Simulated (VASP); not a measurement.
# Ni (Pm-3m) in VASP: further runs

The runs below take Ni through single point, with PBEsol.

Program: VASP 6.6.1. These are calculated values, not measurements. Logs are shortened: lines on timing, memory, paths and dates and some standing lists are left out, and cuts for length are marked.

**1. The cell of the first run**

Symmetry: Pm-3m, No. 221, cubic system. The conventional cell has a = 2.373 Å, b = 2.373 Å, c = 2.373 Å, α = 90.00°, β = 90.00°, γ = 90.00°. Ni (site symmetry m-3m) has 6 Ni at 2.37 Å within 3.1 Å.

This isn't the form of Ni at room conditions, which is fcc.

**2. Single point, PBEsol, collinear spin, ferromagnetic start (13.36 Å³/atom)**

INCAR

```
ALGO = Normal
EDIFF = 1E-7
ENCUT = 520
GGA = PS
ISIF = 2
ISMEAR = -1
ISPIN = 2
LASPH = True
LCHARG = False
LMAXMIX = 4
LORBIT = 11
LREAL = False
LWAVE = False
MAGMOM = 0.527 0.527
NBANDS = 21
NELM = 150
PREC = Accurate
SIGMA = 0.05
```

KPOINTS

```
k-points
0
Gamma
  13 13 13
```

POSCAR

```
Ni
1.0
    0.0000000000      2.3727965396      2.3727965396
    2.3727965396      0.0000000000      2.3727965396
    2.3727965396      2.3727965396      0.0000000000
Ni
2
Direct
    0.0000000000      0.0000000000      0.0000000000
    0.5000000000      0.5000000000      0.5000000000
```

Potentials or basis: VASP PAW PBE potentials, release 64 (Ni).

Command:

```bash
> cat potpaw_PBE.64/Ni/POTCAR > POTCAR
> mpirun -np 1 vasp_std > vasp.out
```

OUTCAR:

```text
EDIFF = 1E-7
   ENCUT = 520
   GGA = PS
   ISIF = 2
   ISMEAR = -1
   ISPIN = 2
   LASPH = True
   LORBIT = 11
   LREAL = False
   NELM = 150
   PREC = Accurate

 ion  position               nearest neighbor table
   1  0.000  0.000  0.000-   2 2.37   2 2.37   2 2.37   2 2.37   2 2.37   2 2.37
   2  0.500  0.500  0.500-   1 2.37   1 2.37   1 2.37   1 2.37   1 2.37   1 2.37

  LATTYP: Found a face centered cubic cell.
 ALAT       =     4.7455930792

  Lattice vectors:

 A1 = (   0.0000000000,   2.3727965396,   2.3727965396)
 A2 = (   2.3727965396,   0.0000000000,   2.3727965396)
 A3 = (   2.3727965396,   2.3727965396,   0.0000000000)

Analysis of symmetry for initial positions (statically):
=====================================================================
 Subroutine PRICEL returns following result:

  LATTYP: Found a simple cubic cell.
 ALAT       =     2.3727965396

  Lattice vectors:

 A1 = (  -2.3727965396,   0.0000000000,   0.0000000000)
 A2 = (   0.0000000000,   0.0000000000,   2.3727965396)
 A3 = (   0.0000000000,   2.3727965396,   0.0000000000)

   2 primitive cells build up your supercell.

 Routine SETGRP: Setting up the symmetry group for a
 face centered cubic supercell.

 Subroutine GETGRP returns: Found 48 space group operations
 (whereof 48 operations were pure point group operations)
 out of a pool of 48 trial point group operations.

The static configuration has the point symmetry O_h .

Analysis of symmetry for dynamics (positions and initial velocities):
=====================================================================
 Subroutine PRICEL returns following result:

  LATTYP: Found a simple cubic cell.
 ALAT       =     2.3727965396

  Lattice vectors:

 A1 = (  -2.3727965396,   0.0000000000,   0.0000000000)
 A2 = (   0.0000000000,   0.0000000000,   2.3727965396)
 A3 = (   0.0000000000,   2.3727965396,   0.0000000000)

   2 primitive cells build up your supercell.

 Routine SETGRP: Setting up the symmetry group for a
 face centered cubic supercell.

 Subroutine GETGRP returns: Found 48 space group operations
 (whereof 48 operations were pure point group operations)
 out of a pool of 48 trial point group operations.

The dynamic configuration has the point symmetry O_h .

Analysis of structural, dynamic, and magnetic symmetry:
=====================================================================
 Subroutine PRICEL returns following result:

  LATTYP: Found a simple cubic cell.
 ALAT       =     2.3727965396

  Lattice vectors:

 A1 = (  -2.3727965396,   0.0000000000,   0.0000000000)
 A2 = (   0.0000000000,   0.0000000000,   2.3727965396)
 A3 = (   0.0000000000,   2.3727965396,   0.0000000000)

   2 primitive cells build up your supercell.

 Routine SETGRP: Setting up the symmetry group for a
 face centered cubic supercell.

 Subroutine GETGRP returns: Found 48 space group operations
 (whereof 48 operations were pure point group operations)
 out of a pool of 48 trial point group operations.

The overall configuration has the point symmetry O_h .

 Subroutine INISYM returns: Found 48 space group operations
 (whereof 48 operations are pure point group operations),
 and found     2 'primitive' translations

----------------------------------------------------------------------------------------

                                     Primitive cell

  volume of cell :      13.3592

  direct lattice vectors                    reciprocal lattice vectors
    -2.372796540  0.000000000  0.000000000    -0.421443636  0.000000000  0.000000000
     0.000000000  0.000000000  2.372796540     0.000000000  0.000000000  0.421443636
     0.000000000  2.372796540  0.000000000     0.000000000  0.421443636  0.000000000

  length of vectors
     2.372796540  2.372796540  2.372796540     0.421443636  0.421443636  0.421443636

  position of ions in fractional coordinates (direct lattice)
     0.000000000  0.000000000  0.000000000

  ion indices of the primitive-cell ions
   primitive index   ion index
                 1           1

----------------------------------------------------------------------------------------

 KPOINTS: k-points

Automatic generation of k-mesh.
 Grid dimensions read from file:
 generate k-points for:   13   13   13

 Generating k-lattice:

  Cartesian coordinates                     Fractional coordinates (reciprocal lattice)
    -0.016209371  0.016209371  0.016209371     0.076923077  0.000000000  0.000000000
     0.016209371 -0.016209371  0.016209371     0.000000000  0.076923077  0.000000000
     0.016209371  0.016209371 -0.016209371     0.000000000  0.000000000  0.076923077

  Length of vectors
     0.028075453  0.028075453  0.028075453

  Shift w.r.t. Gamma in fractional coordinates (k-lattice)
     0.000000000  0.000000000  0.000000000

 Subroutine IBZKPT returns following result:
 ===========================================

 Found     84 irreducible k-points:

 Following reciprocal coordinates:
            Coordinates               Weight
  0.000000  0.000000  0.000000      1.000000
  0.076923  0.000000  0.000000      8.000000
  0.153846  0.000000  0.000000      8.000000
  0.230769  0.000000  0.000000      8.000000
  0.307692  0.000000  0.000000      8.000000
  0.384615  0.000000  0.000000      8.000000
[... 16 lines left out ...]
  0.384615  0.153846  0.000000     24.000000
  0.461538  0.153846  0.000000     24.000000
 [... further k-points ...]
   k-points           NKPTS =     84   k-points in BZ     NKDIM =     84   number of bands    NBANDS=     21
   number of dos      NEDOS =    301   number of ions     NIONS =      2
   total plane-waves  NPLWV =  21952
   dimension x,y,z NGX =    28 NGY =   28 NGZ =   28
   dimension x,y,z NGXF=    56 NGYF=   56 NGZF=   56
   ions per type =               2
   NGX,Y,Z   is equivalent  to a cutoff of  13.87, 13.87, 13.87 a.u.
   NGXF,Y,Z  is equivalent  to a cutoff of  27.74, 27.74, 27.74 a.u.
 SYSTEM =  unknown system
   PREC   = accura    normal or accurate (medium, high low for compatibility)
   ISTART =      0    job   : 0-new  1-cont  2-samecut
   ICHARG =      2    charge: 1-file 2-atom 10-const
   ISPIN  =      2    spin polarized calculation?
   LNONCOLLINEAR =      F non collinear calculations
   LSORBIT =      F    spin-orbit coupling
   LASPH  =      T    aspherical Exc in radial PAW
   ENCUT  =  520.0 eV  38.22 Ry    6.18 a.u.   6.24  6.24  6.24*2*pi/ulx,y,z
   NELM   =    150;   NELMIN=  2; NELMDL= -5     # of ELM steps
   EDIFF  = 0.1E-06   stopping-criterion for ELM
   LREAL  =      F    real-space projection
   EDIFFG = 0.1E-05   stopping-criterion for IOM
   NSW    =      0    number of steps for IOM
   IBRION =     -1    ionic relax: 0-MD 1-quasi-New 2-CG
   NFREE  =      0    steps in history (QN), initial steepest desc. (CG)
   ISIF   =      2    stress and relaxation
   ISYM   =      2    0-nonsym 1-usesym 2-fastsym
   POTIM  = 0.5000    time-step for ionic-motion
   TEBEG  =    0.0;   TEEND  =   0.0 temperature during run
   PSTRESS=    0.0 pullay stress
   NELECT =      20.0000    total number of electrons
   NUPDOWN=      -1.0000    fix difference up-down
   EMIN   =  10.00;   EMAX   =-10.00  energy-range for DOS
   EFERMI =   0.00;   METHOD = LEGACY
   ISMEAR =    -1;   SIGMA  =   0.05  broadening in eV -4-tet -1-fermi 0-gaus
   EFERMI_NEDOS =   21; number of points for ismear=-14 and -15
   IALGO  =     38    algorithm
   IMIX   =      4    mixing-type and parameters
     AMIX     =   0.40;   BMIX     =  1.00
     AMIX_MAG =   1.60;   BMIX_MAG =  1.00
  volume/ion in A,a.u.               =      13.36        90.15
  Fermi-wavevector in a.u.,A,eV,Ry     =   1.486441  2.808966 30.062164  2.209507
  Thomas-Fermi vector in A             =   2.599727
   LORBIT       =     11    0 simple, 1 ext, 2 COOP (PROOUT), +10 PAW based schemes
   GGA     = PS    functional components
   LHFCALC =     F    Hartree Fock is set to
   AEXX    =    0.0000 exact exchange contribution
   IVDW    =     0    specifies the selected vdW correction
   LEPSILON=     F    determine dielectric tensor
   LRPA    =     F    only Hartree local field effects (RPA)
 spin polarized calculation
  energy-cutoff  :      520.00
  volume of cell :       26.72
 maximum number of plane-waves:       736
 NGX is ok and might be reduce to    28

 number of electron      20.0000004 magnetization       1.2641541

 Free energy of the ion-electron system (eV)
  ---------------------------------------------------
  ext. energy  EPLUGINS =         0.00000000
  ---------------------------------------------------
  free energy    TOTEN  =       -10.63991532 eV

  energy without entropy =      -10.60463976  energy(sigma->0) =      -10.62227754

 E-fermi :   6.5933     XC(G=0): -12.1726

 val. band max:        6.5922313862   @ k =   0.2308   0.0769   0.0000
 cond. band min:       6.5937133528   @ k =   0.4615   0.3846   0.0769
 fundamental gap:      0.0014819666
 Fermi energy:         6.5932607121

 spin component 1

 k-point     1 :       0.0000    0.0000    0.0000
  band No.  band energies     occupation
      1      -1.0910      1.00000
      2       3.1719      1.00000
      3       3.1719      1.00000
      4       3.5081      1.00000
      5       3.5081      1.00000
      6       3.5081      1.00000
[... 13 lines left out ...]
     20      25.2488      0.00000
     21      25.2488      0.00000

 k-point     2 :       0.0769    0.0000    0.0000
  band No.  band energies     occupation
      1      -0.9651      1.00000
      2       3.2070      1.00000
      3       3.2070      1.00000
      4       3.5032      1.00000
      5       3.5522      1.00000
      6       3.5522      1.00000
[... 13 lines left out ...]
     20      24.5530      0.00000
     21      24.9040      0.00000

 k-point     3 :       0.1538    0.0000    0.0000
  band No.  band energies     occupation
      1      -0.5915      1.00000
      2       3.3120      1.00000
      3       3.3120      1.00000
      4       3.4915      1.00000
      5       3.6806      1.00000
      6       3.6806      1.00000
[... 13 lines left out ...]
     20      24.1229      0.00000
     21      26.0203      0.00000
[... 457 lines left out ...]
 k-point    23 :       0.3846    0.1538    0.0000
  band No.  band energies     occupation
      1       1.4552      1.00000
      2       3.2534      1.00000
      3       3.6542      1.00000
      4       4.1038      1.00000
      5       4.3588      1.00000
      6       4.5340      1.00000
[... 13 lines left out ...]
     20      30.0163      0.00000
     21      31.8672      0.00000

 k-point    24 :       0.4615    0.1538    0.0000
  band No.  band energies     occupation
      1       2.3178      1.00000
      2       3.2498      1.00000
      3       3.9066      1.00000
      4       4.3084      1.00000
      5       4.3140      1.00000
      6       4.7944      1.00000
[... 13 lines left out ...]
     20      31.8900      0.00000
     21      32.1511      0.00000

 [... further k-points ...]

 spin component 2

 k-point     1 :       0.0000    0.0000    0.0000
  band No.  band energies     occupation
      1      -1.0571      1.00000
      2       3.7078      1.00000
      3       3.7078      1.00000
      4       4.0789      1.00000
      5       4.0789      1.00000
      6       4.0789      1.00000
[... 13 lines left out ...]
     20      25.3288      0.00000
     21      25.3288      0.00000

 k-point     2 :       0.0769    0.0000    0.0000
  band No.  band energies     occupation
      1      -0.9311      1.00000
      2       3.7433      1.00000
      3       3.7433      1.00000
      4       4.0696      1.00000
      5       4.1253      1.00000
      6       4.1253      1.00000
[... 13 lines left out ...]
     20      24.6475      0.00000
     21      24.9820      0.00000

 k-point     3 :       0.1538    0.0000    0.0000
  band No.  band energies     occupation
      1      -0.5570      1.00000
      2       3.8496      1.00000
      3       3.8496      1.00000
      4       4.0444      1.00000
      5       4.2603      1.00000
      6       4.2603      1.00000
[... 13 lines left out ...]
     20      24.1997      0.00000
     21      26.1167      0.00000
[... 457 lines left out ...]
 k-point    23 :       0.3846    0.1538    0.0000
  band No.  band energies     occupation
      1       1.5226      1.00000
      2       3.7429      1.00000
      3       4.2068      1.00000
      4       4.6204      1.00000
      5       4.9432      1.00000
      6       5.1516      1.00000
[... 13 lines left out ...]
     20      30.1102      0.00000
     21      31.9402      0.00000

 k-point    24 :       0.4615    0.1538    0.0000
  band No.  band energies     occupation
      1       2.4354      1.00000
      2       3.6738      1.00000
      3       4.4655      1.00000
      4       4.8362      1.00000
      5       4.8616      1.00000
      6       5.4151      1.00000
[... 13 lines left out ...]
     20      31.9741      0.00000
     21      32.2256      0.00000

 [... further k-points ...]

------------------------ aborting loop because EDIFF is reached ----------------------------------------

  FORCE on cell =-STRESS in cart. coord.  units (eV):
  Direction    XX          YY          ZZ          XY          YZ          ZX
  --------------------------------------------------------------------------------------
  -------------------------------------------------------------------------------------
  Total       -2.2605475     -2.2605475     -2.2605475     -0.0000000      0.0000000     -0.0000000
  in kB     -135.5541181   -135.5541181   -135.5541181     -0.0000000      0.0000000     -0.0000000
  external PRESSURE =    -135.5541181 kB  Pullay stress =       0.0000000 kB

 VOLUME and BASIS-vectors are now :
 -----------------------------------------------------------------------------
  energy-cutoff  :      520.00
  volume of cell :       26.72
      direct lattice vectors                 reciprocal lattice vectors
     0.000000000  2.372796540  2.372796540    -0.210721818  0.210721818  0.210721818
     2.372796540  0.000000000  2.372796540     0.210721818 -0.210721818  0.210721818
     2.372796540  2.372796540  0.000000000     0.210721818  0.210721818 -0.210721818

 POSITION                                       TOTAL-FORCE (eV/Angst)
 -----------------------------------------------------------------------------------
      0.00000      0.00000      0.00000        -0.000000     -0.000000     -0.000000
      2.37280      2.37280      2.37280         0.000000      0.000000      0.000000
 -----------------------------------------------------------------------------------
    total drift:                                0.000000      0.000000      0.000000

  FREE ENERGIE OF THE ION-ELECTRON SYSTEM (eV)
  ---------------------------------------------------
  free  energy   TOTEN  =       -10.6399153200 eV

  energy  without entropy=      -10.6046397570  energy(sigma->0) =      -10.62227754

 total charge

# of ion       s       p       d       tot
------------------------------------------
    1        0.491   0.354   8.323   9.168
    2        0.491   0.354   8.323   9.168
--------------------------------------------------
tot          0.982   0.708  16.646  18.336

 magnetization (x)

# of ion       s       p       d       tot
------------------------------------------
    1       -0.001  -0.003   0.641   0.638
    2       -0.001  -0.003   0.641   0.638
--------------------------------------------------
tot         -0.002  -0.006   1.283   1.275
```

Wall time 82 s (1 thread of Intel Xeon 6975P-C (Granite Rapids), shared host); peak memory 0.2 GiB.

What came out:

| Property | Result |
| --- | --- |
| Free energy | -10.6399 eV |
| Pressure | -13.6 GPa |
| Net moment | 1.26 μB per cell |
| Site moments | Ni +0.64 μB |
| Valence electrons inside the program's atomic spheres | Ni 9.17 |

Levels at points of the mesh, in eV from the Fermi level:
Spin up:
```csv
k point,band 7,band 8,band 9,band 10,band 11,band 12,band 13,band 14,band 15,band 16
"(0.00, 0.00, 0.00)",-0.45,-0.45,-0.45,0.26,0.26,11.14,11.14,11.14,13.65,16.40
```
Spin down:
```tsv
k point	band 6	band 7	band 8	band 9	band 10	band 11	band 12	band 13
(0.00, 0.00, 0.00)	-2.51	0.28	0.28	0.28	0.95	0.95	11.25	11.25
```

Caveat: the cell stands under tension; the PAW data sets were made with another functional, which shifts forces and pressure a little.

**3. Single point, PBEsol (11.48 Å³/atom)**

INCAR

```
PREC     = Accurate       # precision mode
ENCUT    = 600            # plane-wave cutoff, eV
EDIFF    = 1E-6           # SCF threshold, eV
ISMEAR   = -1             # smearing method
SIGMA    = 0.1            # smearing width, eV
LREAL    = F              # projectors in reciprocal space
LASPH    = T              # aspherical terms in the spheres
NELM     = 120            # most SCF steps
ALGO     = Normal         # electronic algorithm
ISIF     = 2              # what is computed and relaxed
LWAVE    = F              # write WAVECAR
LCHARG   = T              # write CHGCAR
GGA      = PS             # functional
LELF     = T              # ELF
LVHAR    = T            
NBANDS   = 11             # bands
GGA_COMPAT= F
```

KPOINTS

```
Automatic mesh
0
Gamma
  15 15 15
```

POSCAR

```
Ni
1.0
    2.2559604942      0.0000000000      0.0000000000
    0.0000000000      2.2559604942      0.0000000000
    0.0000000000      0.0000000000      2.2559604942
Ni
1
Direct
    0.0000000000      0.0000000000      0.0000000000
```

Potentials or basis: VASP PAW PBE potentials, release 64 (Ni).

Command:

```bash
> cat potpaw_PBE.64/Ni/POTCAR > POTCAR
> mpirun -np 1 vasp_std > vasp.out
```

It took 8.1 s on 1 thread of Intel Xeon (Emerald Rapids), shared host; peak memory 0.13 GiB.

The run converged. Its results:

```
Free energy            : -5.3907 eV
Pressure               : 7.3 GPa
Band gap on the k mesh : zero (bands 5 and 6 overlap by 1.31 eV)
```

Levels at points of the mesh, in eV from the Fermi level:
| k point | band 1 | band 2 | band 3 | band 4 | band 5 | band 6 | band 7 | band 8 | band 9 | band 10 |
| --- | --- | --- | --- | --- | --- | --- | --- | --- | --- | --- |
| (0.00, 0.00, 0.00) | -8.56 | -3.76 | -3.76 | 0.08 | 0.08 | 0.08 | 20.61 | 20.61 | 20.61 | 24.65 |

Caveat: the cell stands under pressure; the PAW data sets were made with another functional, which shifts forces and pressure a little; the run has no spin polarisation. Spin polarisation is off, so any magnetic state and its effect on volume and gap are missing.

**4. Single point, PBEsol (12.44 Å³/atom)**

INCAR

```
SYSTEM = Ni
  PREC = Accurate
  ENCUT = 600
  EDIFF = 1E-6
  ISMEAR = -1
  SIGMA = 0.1
  LREAL = .False.
  LASPH = .True.
  NELM = 120
  ALGO = Normal
  ISIF = 2
  LWAVE = .False.
  LCHARG = .True.
  GGA = PS
  LELF = .True.
  LVHAR = .True.
  NBANDS = 11
  GGA_COMPAT = .False.
```

KPOINTS

```
regular mesh
0
Gamma
  15 15 15
  0 0 0
```

POSCAR

```
Ni
1.0
    2.3169617215      0.0000000000      0.0000000000
    0.0000000000      2.3169617215      0.0000000000
    0.0000000000      0.0000000000      2.3169617215
Ni
1
Direct
    0.0000000000      0.0000000000      0.0000000000
```

Command:

```bash
> cat potpaw_PBE.64/Ni/POTCAR > POTCAR
> mpirun -np 1 vasp_std > vasp.out
```

It took 12 s on 1 thread of Intel Xeon 8481C, shared host; peak memory 0.14 GiB.

The run converged. Its results:

```yaml
Free_energy: -5.3912 eV
Pressure: -6.2 GPa
Band_gap_on_the_k_mesh: zero (bands 5 and 6 overlap by 1.16 eV)
```

Levels at points of the mesh, in eV from the Fermi level:
```tsv
k point	band 1	band 2	band 3	band 4	band 5	band 6	band 7	band 8	band 9	band 10
(0.00, 0.00, 0.00)	-8.02	-3.36	-3.36	0.06	0.06	0.06	19.63	19.63	19.63	23.47
```

Caveat: the cell stands under tension; the PAW data sets were made with another functional, which shifts forces and pressure a little; the run has no spin polarisation. Spin polarisation is off, so any magnetic state and its effect on volume and gap are missing.

**5. Summary**

| spin | cell | k mesh | cutoff (eV) | smearing | gap on the mesh (eV) | pressure (GPa) |
| --- | --- | --- | --- | --- | --- | --- |
| collinear, ferromagnetic start | a = 3.356 Å, angles 60.0°, 2 atoms, atomic positions A | 13 × 13 × 13 | 520 | fermi-dirac 0.05 eV | none | -13.6 |
| off | a = 2.256 Å, 1 atom, atomic positions B | 15 × 15 × 15 | 600 | fermi-dirac 0.1 eV | none | 7.3 |
| off | a = 2.317 Å, 1 atom, atomic positions B | 15 × 15 × 15 | 600 | fermi-dirac 0.1 eV | none | -6.2 |

Alike in all rows: task single point; level PBEsol; potentials or basis VASP PAW PBE potentials, release 64 (Ni).

Caveats: the PAW data sets were made with another functional, which shifts forces and pressure a little; the cell stands under tension (at least some runs); the cell stands under pressure (at least some runs).

Total energies depend on the potentials used, so only differences within one code and one set of settings carry meaning.
